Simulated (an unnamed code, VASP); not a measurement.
**FePb2O4: VASP beside the unnamed code**

The input INCAR:

```
SYSTEM = FePb2O4
PREC     = Accurate       ! precision mode
ENCUT    = 600            ! plane-wave cutoff, eV
EDIFF    = 1E-7           ! SCF threshold, eV
ISMEAR   = 0              ! smearing method
SIGMA    = 0.1            ! smearing width, eV
LREAL    = .FALSE.        ! projectors in reciprocal space
LASPH    = .TRUE.         ! aspherical terms in the spheres
NELM     = 150            ! most SCF steps
ALGO     = Normal         ! electronic algorithm
ISIF     = 3              ! what is computed and relaxed
LWAVE    = .FALSE.        ! write WAVECAR
LCHARG   = .FALSE.        ! write CHGCAR
ISPIN    = 2              ! spin polarisation
MAGMOM   = 3.24 3.24 0 0 0 0 0 0 0 0 0 0 0 0 ! initial moments
LORBIT   = 11             ! projections on sites
LMAXMIX  = 4              ! l up to which the mixer works
GGA      = PE             ! functional
IBRION   = 2              ! ionic algorithm
NSW      = 100            ! ionic steps
EDIFFG   = -0.01          ! ionic threshold
KPAR     = 4
```

KPOINTS

```
Automatic mesh
0
G
  6 6 6
  0 0 0
```

File POSCAR:

```
FePb2O4
1.0
    0.0000000000      4.7825195925      4.7825195925
    4.7825195925      0.0000000000      4.7825195925
    4.7825195925      4.7825195925      0.0000000000
Fe Pb O
2 4 8
Direct
    0.0000000000      0.0000000000      0.0000000000
    0.2500000000      0.2500000000      0.2500000000
    0.6250000000      0.6250000000      0.1250000000
    0.6250000000      0.6250000000      0.6250000000
    0.6250000000      0.1250000000      0.6250000000
    0.1250000000      0.6250000000      0.6250000000
    0.3330189442      0.8889936853      0.8889936853
    0.8889936853      0.8889936853      0.3330189442
    0.8889936853      0.3330189442      0.8889936853
    0.8889936853      0.8889936853      0.8889936853
    0.3610063147      0.3610063147      0.9169810558
    0.3610063147      0.9169810558      0.3610063147
    0.9169810558      0.3610063147      0.3610063147
    0.3610063147      0.3610063147      0.3610063147
```

Input for the unnamed code:

```yaml
crystal:
  lattice:
    - [0.0, 4.7825195925, 4.7825195925]
    - [4.7825195925, 0.0, 4.7825195925]
    - [4.7825195925, 4.7825195925, 0.0]
  atoms:
    - { symbol: Fe, position: [0.0, 0.0, 0.0], spin: 3.24 }
    - { symbol: Fe, position: [0.25, 0.25, 0.25], spin: 3.24 }
    - { symbol: Pb, position: [0.625, 0.625, 0.125] }
    - { symbol: Pb, position: [0.625, 0.625, 0.625] }
    - { symbol: Pb, position: [0.625, 0.125, 0.625] }
    - { symbol: Pb, position: [0.125, 0.625, 0.625] }
    - { symbol: O, position: [0.3330189442, 0.8889936853, 0.8889936853] }
    - { symbol: O, position: [0.8889936853, 0.8889936853, 0.3330189442] }
    - { symbol: O, position: [0.8889936853, 0.3330189442, 0.8889936853] }
    - { symbol: O, position: [0.8889936853, 0.8889936853, 0.8889936853] }
    - { symbol: O, position: [0.3610063147, 0.3610063147, 0.9169810558] }
    - { symbol: O, position: [0.3610063147, 0.9169810558, 0.3610063147] }
    - { symbol: O, position: [0.9169810558, 0.3610063147, 0.3610063147] }
    - { symbol: O, position: [0.3610063147, 0.3610063147, 0.3610063147] }
basis:
  ecutwfc: 420
kpoints:
  mp_grid: { grid: [6, 6, 6] }
hamiltonian:
  xc: pbe
scf:
  occupations: { method: gaussian, width: 0.1 }
output:
  forces: true
  stress: true
  eigenvalues: true
  populations: true
magnetization:
  spin_polarized: true
relax:
  adjacent_minimum: "off"
  f_tol: 0.01
  max_steps: 80
  cell: { stress_tol: 0.05 }
```

Alike in both runs: task relaxation of cell and atoms; functional PBE; k mesh 6 × 6 × 6; occupations gaussian, width 0.1 eV; collinear spin.

```csv
,VASP,unnamed code
version,VASP 6.6.1,unnamed code
potentials or method,"VASP PAW PBE potentials, release 64 (Fe, Pb_d, O)","scalar-relativistic, plane waves, PAW"
plane-wave cutoff (eV),600,420
valence electrons in the cell,120,136
```

|  | VASP | unnamed code | unnamed code less VASP |
| --- | --- | --- | --- |
| gap on the k mesh at the Fermi level, each at its own relaxed structure (eV) | none | none | - |
| net moment per atom (μB) | 0.57 | 0.57 | -0.001 |
| size of the moment on the site where the two differ most (μB) | 3.30 | 2.96 | -0.338 |
| relaxed volume (Å³/atom) | 15.75 | 15.78 | +0.027 |
| relaxed length of the cell vector where the two differ most in proportion (Å) | 6.781 | 6.785 | +0.0039 |

Site moments also hang on the region over which each program counts them. A gap of «none» marks a metal or a gap that the smearing closes. VASP's potentials hold 120 valence electrons a cell and the unnamed code's 136, so a difference there can come from the potentials and not from the codes.

Spin-orbit coupling is off throughout.

Cost of the runs:

|  | VASP | unnamed code |
| --- | --- | --- |
| wall time | not given | 290 s |
| run on | 4 cores (one MPI rank each) | 1 thread |
| processor | Intel Xeon 6975P-C (Granite Rapids) | Intel Xeon Platinum 8259CL (Skylake/Cascade Lake) |
| launch command | `mpirun -np 4 vasp_std > vasp.out` | `dft run input.yaml --threads 1 --pin off --max-ram 2560MiB --backend cpu --events-out ev --progress --plain --runs-dir out` |

Each run was timed once on a shared host, so it is rough. The unnamed code's time covers its whole relaxation, of 5 steps. The unnamed code was a development build. These times show the scale of the cost.
